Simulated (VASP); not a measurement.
# SiO2 (P4_2/mnm) in VASP: single point with r2SCAN+rVV10

Aim: the single point of SiO2 with r2SCAN+rVV10.

All numbers are computed with VASP 6.6.1; they aren't measurements. Logs are shortened: lines on timing, memory, paths and dates and some standing lists are left out, and cuts for length are marked.

## (1) The cell of the first run

It takes space group P4_2/mnm (No. 136, tetragonal). The conventional cell has a = 4.175 Å, b = 4.175 Å, c = 2.668 Å, α = 90.00°, β = 90.00°, γ = 90.00°. Within 2.3 Å of Si (site symmetry mmm) lie 6 O at 1.76 to 1.81 Å. O (site symmetry m2m) has 3 Si at 1.76 to 1.81 Å and 1 O at 2.29 Å within 2.3 Å.

## (2) Single point, r2SCAN+rVV10

POSCAR

```
SiO2
1.0
    4.1753574771      0.0000000000      0.0000000000
    0.0000000000      4.1753574771      0.0000000000
    0.0000000000      0.0000000000      2.6678773995
Si O
2 4
Direct
    0.0000000000      0.0000000000      0.0000000000
    0.5000000000      0.5000000000      0.5000000000
    0.3057798988      0.3057798988      0.0000000000
    0.6942201012      0.6942201012      0.0000000000
    0.1942201012      0.8057798988      0.5000000000
    0.8057798988      0.1942201012      0.5000000000
```

INCAR.step1

```
  PREC = Accurate
  ENCUT = 660
  ISMEAR = 0
  SIGMA = 0.02
  LREAL = False
  LASPH = True
  NELM = 120
  NBANDS = 25
  GGA = PE
  ALGO = Normal
  EDIFF = 1E-5
  LWAVE = True
  LCHARG = False
  GGA_COMPAT = False
```

INCAR.step2

```
  PREC = Accurate
  ENCUT = 660
  EDIFF = 1E-6
  ISMEAR = 0
  SIGMA = 0.02
  LREAL = False
  LASPH = True
  NELM = 120
  ALGO = Normal
  ISIF = 2
  LWAVE = False
  LCHARG = False
  METAGGA = R2SCAN
  LMIXTAU = True
  LUSE_VDW = True
  IVDW_NL = 2
  BPARAM = 11.95
  CPARAM = 0.0093
  NBANDS = 25
  ISTART = 1
  GGA_COMPAT = False
```

KPOINTS

```
Automatic mesh
0
Gamma
  6 6 8
```

Potentials or basis: VASP PAW PBE potentials, release 64 (Si, O).

Started as:

```console
cat potpaw_PBE.64/Si/POTCAR potpaw_PBE.64/O/POTCAR > POTCAR
cp INCAR.step1 INCAR
mpirun -np 1 vasp_std > vasp.out
cp INCAR.step2 INCAR
mpirun -np 1 vasp_std > vasp.out
```

OUTCAR:

```text
PREC = Accurate
   ENCUT = 660
   EDIFF = 1E-6
   ISMEAR = 0
   LREAL = False
   LASPH = True
   NELM = 120
   ISIF = 2
   METAGGA = R2SCAN
   IVDW_NL = 2
   BPARAM = 11.95
   ISTART = 1

 ion  position               nearest neighbor table
   1  0.000  0.000  0.000-   5 1.76   6 1.76   5 1.76   6 1.76   3 1.81   4 1.81
   2  0.500  0.500  0.500-   3 1.76   4 1.76   3 1.76   4 1.76   5 1.81   6 1.81
   3  0.306  0.306  0.000-   2 1.76   2 1.76   1 1.81
   4  0.694  0.694  0.000-   2 1.76   2 1.76   1 1.81
   5  0.194  0.806  0.500-   1 1.76   1 1.76   2 1.81
   6  0.806  0.194  0.500-   1 1.76   1 1.76   2 1.81

  LATTYP: Found a simple tetragonal cell.
 ALAT       =     4.1753574771
 C/A-ratio  =     0.6389578411

  Lattice vectors:

 A1 = (   4.1753574771,   0.0000000000,   0.0000000000)
 A2 = (   0.0000000000,   4.1753574771,   0.0000000000)
 A3 = (   0.0000000000,   0.0000000000,   2.6678773995)

Analysis of symmetry for initial positions (statically):
=====================================================================
 Subroutine PRICEL returns:
 Original cell was already a primitive cell.

 Routine SETGRP: Setting up the symmetry group for a
 simple tetragonal supercell.

 Subroutine GETGRP returns: Found 16 space group operations
 (whereof  8 operations were pure point group operations)
 out of a pool of 16 trial point group operations.

The static configuration has the point symmetry D_2h.
 The point group associated with its full space group is D_4h.

Analysis of symmetry for dynamics (positions and initial velocities):
=====================================================================
 Subroutine PRICEL returns:
 Original cell was already a primitive cell.

 Routine SETGRP: Setting up the symmetry group for a
 simple tetragonal supercell.

 Subroutine GETGRP returns: Found 16 space group operations
 (whereof  8 operations were pure point group operations)
 out of a pool of 16 trial point group operations.

The dynamic configuration has the point symmetry D_2h.
 The point group associated with its full space group is D_4h.

 Subroutine INISYM returns: Found 16 space group operations
 (whereof  8 operations are pure point group operations),
 and found     1 'primitive' translations

----------------------------------------------------------------------------------------

                                     Primitive cell

  volume of cell :      46.5107

  direct lattice vectors                    reciprocal lattice vectors
     4.175357477  0.000000000  0.000000000     0.239500451  0.000000000  0.000000000
     0.000000000  4.175357477  0.000000000     0.000000000  0.239500451  0.000000000
     0.000000000  0.000000000  2.667877400     0.000000000  0.000000000  0.374829818

  length of vectors
     4.175357477  4.175357477  2.667877400     0.239500451  0.239500451  0.374829818

  position of ions in fractional coordinates (direct lattice)
     0.000000000  0.000000000  0.000000000
     0.500000000  0.500000000  0.500000000
     0.305779899  0.305779899  0.000000000
     0.694220101  0.694220101  0.000000000
     0.194220101  0.805779899  0.500000000
     0.805779899  0.194220101  0.500000000

  ion indices of the primitive-cell ions
   primitive index   ion index
                 1           1
                 2           2
                 3           3
                 4           4
                 5           5
                 6           6

----------------------------------------------------------------------------------------

 KPOINTS: Automatic mesh

Automatic generation of k-mesh.
 Grid dimensions read from file:
 generate k-points for:    6    6    8

 Generating k-lattice:

  Cartesian coordinates                     Fractional coordinates (reciprocal lattice)
     0.039916742  0.000000000  0.000000000     0.166666667  0.000000000  0.000000000
     0.000000000  0.039916742  0.000000000     0.000000000  0.166666667  0.000000000
     0.000000000  0.000000000  0.046853727     0.000000000  0.000000000  0.125000000

  Length of vectors
     0.039916742  0.039916742  0.046853727

  Shift w.r.t. Gamma in fractional coordinates (k-lattice)
     0.000000000  0.000000000  0.000000000

 Subroutine IBZKPT returns following result:
 ===========================================

 Found     50 irreducible k-points:

 Following reciprocal coordinates:
            Coordinates               Weight
  0.000000  0.000000  0.000000      1.000000
  0.166667  0.000000  0.000000      4.000000
  0.333333  0.000000  0.000000      4.000000
  0.500000  0.000000  0.000000      2.000000
  0.166667  0.166667  0.000000      4.000000
  0.333333  0.166667  0.000000      8.000000
[... 16 lines left out ...]
  0.333333  0.000000  0.250000      8.000000
  0.500000  0.000000  0.250000      4.000000
 [... further k-points ...]
   k-points           NKPTS =     50   k-points in BZ     NKDIM =     50   number of bands    NBANDS=     25
   number of dos      NEDOS =    301   number of ions     NIONS =      6
   total plane-waves  NPLWV =  31104
   dimension x,y,z NGX =    36 NGY =   36 NGZ =   24
   dimension x,y,z NGXF=    72 NGYF=   72 NGZF=   48
   ions per type =               2   4
   NGX,Y,Z   is equivalent  to a cutoff of  14.33, 14.33, 14.96 a.u.
   NGXF,Y,Z  is equivalent  to a cutoff of  28.67, 28.67, 29.91 a.u.
 SYSTEM =  unknown system
   PREC   = accura    normal or accurate (medium, high low for compatibility)
   ISTART =      1    job   : 0-new  1-cont  2-samecut
   ICHARG =      0    charge: 1-file 2-atom 10-const
   ISPIN  =      1    spin polarized calculation?
   LNONCOLLINEAR =      F non collinear calculations
   LSORBIT =      F    spin-orbit coupling
   LASPH  =      T    aspherical Exc in radial PAW
   ENCUT  =  660.0 eV  48.51 Ry    6.96 a.u.   8.75  8.75  5.59*2*pi/ulx,y,z
   NELM   =    120;   NELMIN=  2; NELMDL=  0     # of ELM steps
   EDIFF  = 0.1E-05   stopping-criterion for ELM
   LREAL  =      F    real-space projection
   EDIFFG = 0.1E-04   stopping-criterion for IOM
   NSW    =      0    number of steps for IOM
   IBRION =     -1    ionic relax: 0-MD 1-quasi-New 2-CG
   NFREE  =      0    steps in history (QN), initial steepest desc. (CG)
   ISIF   =      2    stress and relaxation
   ISYM   =      2    0-nonsym 1-usesym 2-fastsym
   POTIM  = 0.5000    time-step for ionic-motion
   TEBEG  =    0.0;   TEEND  =   0.0 temperature during run
   PSTRESS=    0.0 pullay stress
   NELECT =      32.0000    total number of electrons
   NUPDOWN=      -1.0000    fix difference up-down
   EMIN   =  10.00;   EMAX   =-10.00  energy-range for DOS
   EFERMI =   0.00;   METHOD = LEGACY
   ISMEAR =     0;   SIGMA  =   0.02  broadening in eV -4-tet -1-fermi 0-gaus
   EFERMI_NEDOS =   21; number of points for ismear=-14 and -15
   IALGO  =     38    algorithm
   IMIX   =      4    mixing-type and parameters
     AMIX     =   0.40;   BMIX     =  1.00
     AMIX_MAG =   1.60;   BMIX_MAG =  1.00
  volume/ion in A,a.u.               =       7.75        52.31
  Fermi-wavevector in a.u.,A,eV,Ry     =   1.445242  2.731110 28.418802  2.088723
  Thomas-Fermi vector in A             =   2.563446
   LORBIT       =      0    0 simple, 1 ext, 2 COOP (PROOUT), +10 PAW based schemes
   METAGGA = R2SCAN    functional components
   LHFCALC =     F    Hartree Fock is set to
   AEXX    =    0.0000 exact exchange contribution
   IVDW_NL    =     2    kernel type
   BPARAM     =11.9500
   IVDW    =     0    specifies the selected vdW correction
   LEPSILON=     F    determine dielectric tensor
   LRPA    =     F    only Hartree local field effects (RPA)
 non-spin polarized calculation
 Gauss-broadening in eV      SIGMA  =   0.02
  energy-cutoff  :      660.00
  volume of cell :       46.51
 maximum number of plane-waves:      1835
 NGX is ok and might be reduce to    36
   NGX = 17   NGY = 17   NGZ = 11

 number of electron      32.0000000 magnetization

 Free energy of the ion-electron system (eV)
  ---------------------------------------------------
  ext. energy  EPLUGINS =         0.00000000
  ---------------------------------------------------
  free energy    TOTEN  =       -58.13960561 eV

  energy without entropy =      -58.13960561  energy(sigma->0) =      -58.13960561

 E-fermi :   8.0562     XC(G=0): -12.9437

 val. band max:        7.8578211210   @ k =   0.0000   0.0000   0.0000
 cond. band min:      14.4214321511   @ k =   0.0000   0.0000   0.0000
 fundamental gap:      6.5636110301
 Fermi energy:         8.0561617687

 k-point     1 :       0.0000    0.0000    0.0000
  band No.  band energies     occupation
      1     -15.7328      2.00000
      2     -12.1200      2.00000
      3     -12.1200      2.00000
      4     -11.8344      2.00000
      5      -3.2366      2.00000
      6       1.3114      2.00000
[... 17 lines left out ...]
     24      23.4664      0.00000
     25      24.8326      0.00000

 k-point     2 :       0.1667    0.0000    0.0000
  band No.  band energies     occupation
      1     -15.5851      2.00000
      2     -12.7487      2.00000
      3     -12.0466      2.00000
      4     -11.5167      2.00000
      5      -3.0279      2.00000
      6       0.5571      2.00000
[... 17 lines left out ...]
     24      22.8171      0.00000
     25      24.6523      0.00000

 k-point     3 :       0.3333    0.0000    0.0000
  band No.  band energies     occupation
      1     -15.1537      2.00000
      2     -13.6324      2.00000
      3     -11.8500      2.00000
      4     -11.4393      2.00000
      5      -2.4618      2.00000
      6      -0.5861      2.00000
[... 17 lines left out ...]
     24      22.9287      0.00000
     25      24.0114      0.00000

 k-point     4 :       0.5000    0.0000    0.0000
  band No.  band energies     occupation
      1     -14.4776      2.00000
      2     -14.4776      2.00000
      3     -11.6043      2.00000
      4     -11.6043      2.00000
      5      -1.6282      2.00000
      6      -1.6282      2.00000
[... 17 lines left out ...]
     24      22.5757      0.00000
     25      24.0267      0.00000

 k-point     5 :       0.1667    0.1667    0.0000
  band No.  band energies     occupation
      1     -15.4412      2.00000
      2     -12.9285      2.00000
      3     -12.2117      2.00000
      4     -11.4293      2.00000
      5      -2.7956      2.00000
      6       0.4575      2.00000
[... 17 lines left out ...]
     24      22.6192      0.00000
     25      24.5288      0.00000

 k-point     6 :       0.3333    0.1667    0.0000
  band No.  band energies     occupation
      1     -15.0231      2.00000
      2     -13.5982      2.00000
      3     -12.0957      2.00000
      4     -11.5166      2.00000
      5      -2.1832      2.00000
      6      -0.3605      2.00000
[... 17 lines left out ...]
     24      22.7132      0.00000
     25      24.1233      0.00000
[... 393 lines left out ...]
 k-point    21 :       0.0000    0.0000    0.2500
  band No.  band energies     occupation
      1     -14.9249      2.00000
      2     -11.8844      2.00000
      3     -11.7490      2.00000
      4     -11.7490      2.00000
      5      -2.9388      2.00000
      6       0.9510      2.00000
[... 17 lines left out ...]
     24      23.1281      0.00000
     25      23.1973      0.00000

 k-point    22 :       0.1667    0.0000    0.2500
  band No.  band energies     occupation
      1     -14.7913      2.00000
      2     -12.3809      2.00000
      3     -11.7049      2.00000
      4     -11.4945      2.00000
      5      -2.6655      2.00000
      6       0.4606      2.00000
[... 17 lines left out ...]
     24      22.7296      0.00000
     25      23.0858      0.00000

 k-point    23 :       0.3333    0.0000    0.2500
  band No.  band energies     occupation
      1     -14.4043      2.00000
      2     -13.0912      2.00000
      3     -11.5923      2.00000
      4     -11.4056      2.00000
      5      -1.9481      2.00000
      6      -0.1241      2.00000
[... 17 lines left out ...]
     24      21.8804      0.00000
     25      22.7893      0.00000

 k-point    24 :       0.5000    0.0000    0.2500
  band No.  band energies     occupation
      1     -13.8092      2.00000
      2     -13.8092      2.00000
      3     -11.4664      2.00000
      4     -11.4664      2.00000
      5      -1.0156      2.00000
      6      -1.0156      2.00000
[... 17 lines left out ...]
     24      21.8746      0.00000
     25      22.6696      0.00000

 [... further k-points ...]

------------------------ aborting loop because EDIFF is reached ----------------------------------------

  FORCE on cell =-STRESS in cart. coord.  units (eV):
  Direction    XX          YY          ZZ          XY          YZ          ZX
  --------------------------------------------------------------------------------------
  -------------------------------------------------------------------------------------
  Total       -0.0676053     -0.0676053      0.2068427      0.0000000      0.0000000      0.0000000
  in kB       -2.3288318     -2.3288318      7.1252078      0.0000000      0.0000000      0.0000000
  external PRESSURE =       0.8225147 kB  Pullay stress =       0.0000000 kB

 VOLUME and BASIS-vectors are now :
 -----------------------------------------------------------------------------
  energy-cutoff  :      660.00
  volume of cell :       46.51
      direct lattice vectors                 reciprocal lattice vectors
     4.175357477  0.000000000  0.000000000     0.239500451  0.000000000  0.000000000
     0.000000000  4.175357477  0.000000000     0.000000000  0.239500451  0.000000000
     0.000000000  0.000000000  2.667877400     0.000000000  0.000000000  0.374829818

 POSITION                                       TOTAL-FORCE (eV/Angst)
 -----------------------------------------------------------------------------------
      0.00000      0.00000      0.00000         0.000000      0.000000     -0.000000
      2.08768      2.08768      1.33394         0.000000      0.000000     -0.000000
      1.27674      1.27674      0.00000        -0.015928     -0.015928      0.000000
      2.89862      2.89862      0.00000         0.015928      0.015928     -0.000000
      0.81094      3.36442      1.33394         0.015928     -0.015928      0.000000
      3.36442      0.81094      1.33394        -0.015928      0.015928     -0.000000
 -----------------------------------------------------------------------------------
    total drift:                                0.000000      0.000000      0.000000

  FREE ENERGIE OF THE ION-ELECTRON SYSTEM (eV)
  ---------------------------------------------------
  free  energy   TOTEN  =       -58.1396056103 eV

  energy  without entropy=      -58.1396056103  energy(sigma->0) =      -58.13960561
```

It took 5.3 min on 1 thread of Intel Xeon 8259CL, shared host; peak memory 0.34 GiB.

Results:

```yaml
Free_energy: -58.1396 eV
Pressure: 0.1 GPa
Largest_force: 0.023 eV/Å
Band_gap_on_the_k_mesh: 6.56 eV
```

Forces on the atoms (eV/Å):
```
Si   0.000  0.000  0.000
Si   0.000  0.000  0.000
O   -0.016 -0.016  0.000
O    0.016  0.016  0.000
O    0.016 -0.016  0.000
O   -0.016  0.016  0.000
```

Levels at points of the mesh, in eV from the valence-band top:
```tsv
k point	band 14	band 15	band 16	band 17	band 18	band 19
(0.00, 0.00, 0.00)	-0.89	-0.89	0.00	6.56	7.60	9.44
(0.50, 0.00, 0.00)	-2.73	-1.08	-1.08	8.73	8.73	10.02
(0.50, 0.50, 0.00)	-2.72	-2.34	-2.34	8.43	8.43	11.05
(0.00, 0.00, 0.50)	-3.16	-2.73	-2.73	10.19	10.19	13.73
(0.50, 0.00, 0.50)	-2.32	-1.82	-1.82	9.84	9.84	10.93
(0.50, 0.50, 0.50)	-1.79	-1.62	-1.62	8.18	8.18	12.00
```

Caveat: the PAW data sets were made with another functional, which shifts forces and pressure a little.
